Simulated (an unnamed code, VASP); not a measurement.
# ScSbS3: VASP beside the unnamed code

INCAR

```
SYSTEM = ScSbS3
PREC = Accurate
ENCUT = 520
EDIFF = 1E-7
ISMEAR = 0
SIGMA = 0.1
LREAL = .False.
LASPH = .True.
NELM = 60
ALGO = Normal
ISIF = 2
LWAVE = .False.
LCHARG = .True.
GGA = PE
LELF = .True.
LVHAR = .True.
NBANDS = 45
```

KPOINTS

```
Automatic mesh
0
Gamma
  4 2 2
  0 0 0
```

POSCAR

```
ScSbS3
1.0
    2.0593943476     -3.5669756429      0.0000000000
   -6.1781830428     -3.5669756429      0.0000000000
    0.0000000000      0.0000000000     -7.9258543916
Sc Sb S
2 2 6
Direct
    0.5000000000      0.8333333333      0.5000000000
    0.0000000000      0.3333333333      0.5000000000
    0.0000000000      0.6666666667      1.0000000000
    0.5000000000      0.1666666667      1.0000000000
    0.0000000000      1.0000000000      0.2036288062
    0.5000000000      0.5000000000      0.2036288062
    0.0000000000      1.0000000000      0.7963711938
    0.5000000000      0.5000000000      0.7963711938
    0.0000000000      0.6666666667      0.5000000000
    0.5000000000      0.1666666667      0.5000000000
```

Input for the unnamed code:

```yaml
crystal:
  lattice:
    - [2.0593943476, -3.5669756429, 0.0]
    - [-6.1781830428, -3.5669756429, 0.0]
    - [0.0, 0.0, -7.9258543916]
  atoms:
    - { symbol: Sc, position: [0.5, 0.8333333333, 0.5] }
    - { symbol: Sc, position: [0.0, 0.3333333333, 0.5] }
    - { symbol: Sb, position: [0.0, 0.6666666667, 1.0] }
    - { symbol: Sb, position: [0.5, 0.1666666667, 1.0] }
    - { symbol: S, position: [0.0, 1.0, 0.2036288062] }
    - { symbol: S, position: [0.5, 0.5, 0.2036288062] }
    - { symbol: S, position: [0.0, 1.0, 0.7963711938] }
    - { symbol: S, position: [0.5, 0.5, 0.7963711938] }
    - { symbol: S, position: [0.0, 0.6666666667, 0.5] }
    - { symbol: S, position: [0.5, 0.1666666667, 0.5] }
basis:
  ecutwfc: 420
kpoints:
  mp_grid: { grid: [4, 2, 2] }
hamiltonian:
  xc: pbe
scf:
  occupations: { method: gaussian, width: 0.1 }
  lower_state_search: "off"
output:
  forces: true
  stress: true
  eigenvalues: true
```

Alike in both runs: task single point; functional PBE; k mesh 4 × 2 × 2; occupations gaussian, width 0.1 eV; no spin polarisation.

|  | VASP | unnamed code |
| --- | --- | --- |
| version | VASP 6.6.1 | unnamed code |
| potentials or method | VASP PAW PBE potentials, release 64 (Sc_sv, Sb, S) | scalar-relativistic, plane waves, PAW |
| plane-wave cutoff (eV) | 520 | 420 |
| valence electrons in the cell | 68 | 88 |

```tsv
	VASP	unnamed code	unnamed code less VASP
gap on the k mesh at the Fermi level (eV)	0.64	0.64	+0.001
least direct gap on the mesh (eV)	0.76	0.76	-0.003
pressure (GPa)	0.1	0.1	+0.04
traceless stress, the component that is largest in VASP (GPa)	0.15	0.23	+0.075
rms of the force components (eV/Å)	0.022	0.023	+0.0007
```

Atom by atom the forces differ by 0.007 eV/Å (rms over components). With one functional, cell and mesh, what is left measures potentials, basis and numerics. VASP's potentials hold 68 valence electrons a cell and the unnamed code's 88, so a difference there can come from the potentials and not from the codes.

The k mesh is coarse, so the values compare programs but aren't converged. Spin-orbit coupling is off throughout.

Run times:

- unnamed code: 17 s of wall time on 1 thread of an Intel Xeon at 2.5 GHz (Skylake/Cascade Lake), started by `dft run input.yaml --threads 1 --pin off --max-ram 2560MiB --backend cpu --events-out ev --progress --plain --runs-dir out`.

Each time is that of a single run on a shared host, so it is rough. A time includes anything else that the run computed. The unnamed code was a development build. These times show the scale of the cost.
